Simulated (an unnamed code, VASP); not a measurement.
## VCl2O: VASP beside the unnamed code

File INCAR:

```
SYSTEM = VCl2O
PREC = Accurate
ENCUT = 520
EDIFF = 1E-8
ISMEAR = -1
SIGMA = 0.03
LREAL = .False.
LASPH = .True.
NELM = 150
ALGO = Normal
ISIF = 2
LWAVE = .False.
LCHARG = .False.
ISPIN = 2
MAGMOM = 1.5 0 0 0
LORBIT = 11
LMAXMIX = 4
GGA = PS
LEFG = .True.
NBANDS = 28
```

KPOINTS

```
regular mesh
0
Gamma
  8 8 8
  0 0 0
```

File POSCAR:

```
VCl2O
1.0
   -1.7589440000      1.8210800000      6.5445490000
    1.7589440000     -1.8210800000      6.5445490000
    1.7589440000      1.8210800000     -6.5445490000
V Cl O
1 2 1
Direct
    0.5000000000      0.0000000000      0.5000000000
    0.6271820000      0.6271820000      0.0000000000
    0.3728180000      0.3728180000      0.0000000000
    0.0000000000      0.0000000000      0.0000000000
```

Input for the unnamed code:

```yaml
crystal:
  lattice:
    - [-1.758944, 1.82108, 6.544549]
    - [1.758944, -1.82108, 6.544549]
    - [1.758944, 1.82108, -6.544549]
  atoms:
    - { symbol: V, position: [0.5, 0.0, 0.5], spin: 1.5 }
    - { symbol: Cl, position: [0.627182, 0.627182, 0.0] }
    - { symbol: Cl, position: [0.372818, 0.372818, 0.0] }
    - { symbol: O, position: [0.0, 0.0, 0.0] }
magnetization:
  spin_polarized: true
kpoints:
  mp_grid: { grid: [8, 8, 8] }
scf:
  occupations: { method: fermi_dirac, width: 0.03 }
hamiltonian:
  xc: pbesol
  pseudopotentials: { kind: all_electron, datasets: crystal }
output:
  forces: true
  stress: true
  eigenvalues: true
  efg: { contact_densities: true }
```

Alike in both runs: task electric field gradients; functional PBEsol; k mesh 8 × 8 × 8; occupations fermi-dirac, width 0.03 eV; collinear spin.

```csv
,VASP,unnamed code
version,VASP 6.6.1,unnamed code
potentials or method,"VASP PAW PBE potentials, release 64 (V_sv, Cl, O), cutoff 520 eV","all-electron PAW with datasets made for the crystal, scalar-relativistic"
```

VASP gave:

* pressure (GPa): -5.1
* traceless stress, the component that is largest in VASP (GPa): -1.80
* rms of the force components (eV/Å): 0.220
* net moment per atom (μB): 0.25
* size of the moment on the site where the two differ most (μB): 1.07
* size of Vzz on the site where it differs most (V/Å²): 99.2

Q: What did the unnamed code give for the same quantities?

A: Pressure (GPa): -5.2; traceless stress, the component that is largest in VASP (GPa): -2.09; rms of the force components (eV/Å): 0.223; net moment per atom (μB): 0.25; size of the moment on the site where the two differ most (μB): 0.80; size of Vzz on the site where it differs most (V/Å²): 87.2.

VASP's potentials were made for PBE, not for PBEsol. Site moments also hang on the region over which each program counts them. Atom by atom the forces differ by 0.003 eV/Å (rms over components). The unnamed code ran all-electron here, and VASP with PAW potentials.

Cost of the runs:

|  | VASP | unnamed code |
| --- | --- | --- |
| wall time | not given | 91 s |
| run on | 1 core | 1 thread |
| processor | Intel Xeon 8481C | Intel Xeon 6975P-C (Granite Rapids) |
| launch command | `mpirun -np 1 vasp_std > vasp.out` | `dft run input.yaml --threads 1 --pin off --max-ram 3072MiB --backend cpu --events-out ev --progress --plain --runs-dir out` |

Each time is that of a single run on a shared host, so it is rough. A time includes anything else that the run computed. The unnamed code was a development build.
